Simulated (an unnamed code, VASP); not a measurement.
**Be2Ge: VASP beside the unnamed code**

INCAR

```
SYSTEM = Be2Ge
PREC = Accurate
ENCUT = 520
EDIFF = 1E-6
ISMEAR = 0
SIGMA = 0.1
LREAL = .False.
LASPH = .True.
NELM = 60
ALGO = Fast
ISIF = 2
LWAVE = .False.
LCHARG = .False.
GGA = PE
NBANDS = 37
```

The input KPOINTS:

```
regular mesh
0
Gamma
  6 6 4
  0 0 0
```

Contents of POSCAR:

```
Be2Ge
1.0
    5.0548836055      0.0000000000      0.0000000000
   -2.5274418028      4.3776576155      0.0000000000
    0.0000000000      0.0000000000      5.5610935582
Be Ge
6 3
Direct
    0.4150000000      0.2720000000      0.2130000000
    0.7280000000      0.1430000000      0.5463333333
    0.8570000000      0.5850000000      0.8796666667
    0.2720000000      0.4150000000      0.7870000000
    0.1430000000      0.7280000000      0.4536666667
    0.5850000000      0.8570000000      0.1203333333
    0.4650000000      0.0000000000      0.3333333333
    0.0000000000      0.4650000000      0.6666666667
    0.5350000000      0.5350000000      0.0000000000
```

Input for the unnamed code:

```yaml
crystal:
  lattice:
    - [5.0548836055, 0.0, 0.0]
    - [-2.5274418028, 4.3776576155, 0.0]
    - [0.0, 0.0, 5.5610935582]
  atoms:
    - { symbol: Be, position: [0.415, 0.272, 0.213] }
    - { symbol: Be, position: [0.728, 0.143, 0.5463333333] }
    - { symbol: Be, position: [0.857, 0.585, 0.8796666667] }
    - { symbol: Be, position: [0.272, 0.415, 0.787] }
    - { symbol: Be, position: [0.143, 0.728, 0.4536666667] }
    - { symbol: Be, position: [0.585, 0.857, 0.1203333333] }
    - { symbol: Ge, position: [0.465, 0.0, 0.3333333333] }
    - { symbol: Ge, position: [0.0, 0.465, 0.6666666667] }
    - { symbol: Ge, position: [0.535, 0.535, 0.0] }
basis:
  ecutwfc: 420
kpoints:
  mp_grid: { grid: [6, 6, 4] }
hamiltonian:
  xc: pbe
scf:
  occupations: { method: gaussian, width: 0.1 }
  lower_state_search: "off"
output:
  forces: true
  stress: true
  eigenvalues: true
```

Alike in both runs: task single point; functional PBE; k mesh 6 × 6 × 4; occupations gaussian, width 0.1 eV; no spin polarisation.

```csv
,VASP,unnamed code
version,VASP 6.6.1,unnamed code
potentials or method,"VASP PAW PBE potentials, release 64 (Be, Ge_d)","scalar-relativistic, plane waves, PAW"
plane-wave cutoff (eV),520,420
valence electrons in the cell,54,54
```

```csv
,VASP,unnamed code,unnamed code less VASP
gap on the k mesh at the Fermi level (eV),none,none,-
rms of the force components (eV/Å),2.599,2.590,-0.0085
```

Atom by atom the forces differ by 0.011 eV/Å (rms over components). A gap of «none» marks a metal or a gap that the smearing closes. With one functional, cell and mesh, what is left measures potentials, basis and numerics.

Cost of the runs:

- unnamed code: 12 s of wall time on 1 thread of an Arm Neoverse V1, started by `dft run input.yaml --threads 1 --pin off --max-ram 2560MiB --backend cpu --events-out ev --progress --plain --runs-dir out`.

Each run was timed once on a host shared with other jobs, which can slow it. A run may also have computed things that aren't shown. The unnamed code was a development build.
